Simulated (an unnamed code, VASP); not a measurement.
**K2MnSe2 in VASP and in the unnamed code**

File INCAR:

```
SYSTEM = K2MnSe2
PREC = Accurate
ENCUT = 520
EDIFF = 1E-7
ISMEAR = 0
SIGMA = 0.05
LREAL = .False.
LASPH = .True.
NELM = 150
ALGO = Normal
ISIF = 2
LWAVE = .False.
LCHARG = .True.
ISPIN = 2
MAGMOM = 0 0 0 0 5 5 0 0 0 0
LORBIT = 11
LMAXMIX = 4
LDAU = .True.
LDAUTYPE = 2
LDAUL = -1 2 -1
LDAUU = 0 4 0
LDAUJ = 0 0 0
LDAUPRINT = 1
LVHAR = .True.
NBANDS = 58
KPAR = 4
```

KPOINTS

```
Automatic mesh
0
Gamma
  4 4 4
  0 0 0
```

Contents of POSCAR:

```
K2MnSe2
1.0
   -3.5829998300      6.5964996900      3.2199998500
    3.5829998300     -6.5964996900      3.2199998500
    3.5829998300      6.5964996900     -3.2199998500
K Mn Se
4 2 4
Direct
    0.1463900000      0.3393000000      0.4856900000
    0.8536100000      0.6607000000      0.5143100000
    0.3536100000      0.8393000000      0.1929100000
    0.6463900000      0.1607000000      0.8070900000
    0.2500000000      0.2500000000      0.0000000000
    0.7500000000      0.7500000000      0.0000000000
    0.8940800000      0.1982700000      0.0923500000
    0.1059200000      0.8017300000      0.9076500000
    0.6059200000      0.6982700000      0.3041900000
    0.3940800000      0.3017300000      0.6958100000
```

Input for the unnamed code:

```yaml
crystal:
  lattice:
    - [-3.58299983, 6.59649969, 3.21999985]
    - [3.58299983, -6.59649969, 3.21999985]
    - [3.58299983, 6.59649969, -3.21999985]
  atoms:
    - { symbol: K, position: [0.14639, 0.3393, 0.48569] }
    - { symbol: K, position: [0.85361, 0.6607, 0.51431] }
    - { symbol: K, position: [0.35361, 0.8393, 0.19291] }
    - { symbol: K, position: [0.64639, 0.1607, 0.80709] }
    - { symbol: Mn, position: [0.25, 0.25, 0.0], spin: 5.0 }
    - { symbol: Mn, position: [0.75, 0.75, 0.0], spin: 5.0 }
    - { symbol: Se, position: [0.89408, 0.19827, 0.09235] }
    - { symbol: Se, position: [0.10592, 0.80173, 0.90765] }
    - { symbol: Se, position: [0.60592, 0.69827, 0.30419] }
    - { symbol: Se, position: [0.39408, 0.30173, 0.69581] }
basis:
  ecutwfc: 420
  ecutrho_ratio: 4
kpoints:
  mp_grid: { grid: [4, 4, 4] }
hamiltonian:
  xc: lda
  hubbard:
    sites: [{ site: 4, l: d, u_eff: 4.0 }, { site: 5, l: d, u_eff: 4.0 }]
scf:
  occupations: { method: gaussian, width: 0.05 }
  lower_state_search: "off"
  max_iter: 150
output:
  forces: true
  stress: true
  eigenvalues: true
  populations: true
  hubbard: { sites: [{ site: 4, l: d }, { site: 5, l: d }] }
magnetization:
  spin_polarized: true
```

Alike in both runs: task single point; functional LDA; k mesh 4 × 4 × 4; occupations gaussian, width 0.05 eV; collinear spin; Hubbard terms Mn d U = 4.0 eV.

```csv
,VASP,unnamed code
version,VASP 6.6.1,unnamed code
potentials or method,"VASP PAW LDA potentials, release 64 (K_sv, Mn_pv, Se)","scalar-relativistic, plane waves, PAW"
plane-wave cutoff (eV),520,420
valence electrons in the cell,86,130
```

VASP gave:

```
gap on the k mesh at the Fermi level (eV)                     : 1.53
least direct gap on the mesh (eV)                             : 1.53
pressure (GPa)                                                : -1.5
traceless stress, the component that is largest in VASP (GPa) : 0.29
rms of the force components (eV/Å)                            : 0.022
net moment per atom (μB)                                      : 1.00
size of the moment on the site where the two differ most (μB) : 4.45
```

Question: Which values does the unnamed code return?

Answer: gap on the k mesh at the Fermi level (eV): 1.54; least direct gap on the mesh (eV): 1.54; pressure (GPa): -1.5; traceless stress, the component that is largest in VASP (GPa): 0.34; rms of the force components (eV/Å): 0.024; net moment per atom (μB): 1.00; size of the moment on the site where the two differ most (μB): 4.34.

LDA's correlation is that of Perdew and Zunger in VASP and of Perdew and Wang (1992) in the unnamed code. Site moments also hang on the region over which each program counts them. The programs project onto different local orbitals, so the same U acts differently, and such runs can settle in different states. Atom by atom the forces differ by 0.009 eV/Å (rms over components). VASP's potentials hold 86 valence electrons a cell and the unnamed code's 130, so a difference there can come from the potentials and not from the codes.

Time and hardware:

|  | VASP | unnamed code |
| --- | --- | --- |
| wall time | not given | 14 s |
| run on | 4 cores (one MPI rank each) | 8 threads |
| processor | AMD EPYC 7R43 (Zen 3) | Arm Neoverse V2 |
| launch command | `mpirun -np 4 vasp_std > vasp.out` | `dft run input.yaml --threads 8 --pin off --max-ram 12288MiB --backend cpu --events-out ev --progress --plain --runs-dir out` |

Each time is that of a single run on a shared host, so it is rough. A time includes anything else that the run computed. The unnamed code was a development build.
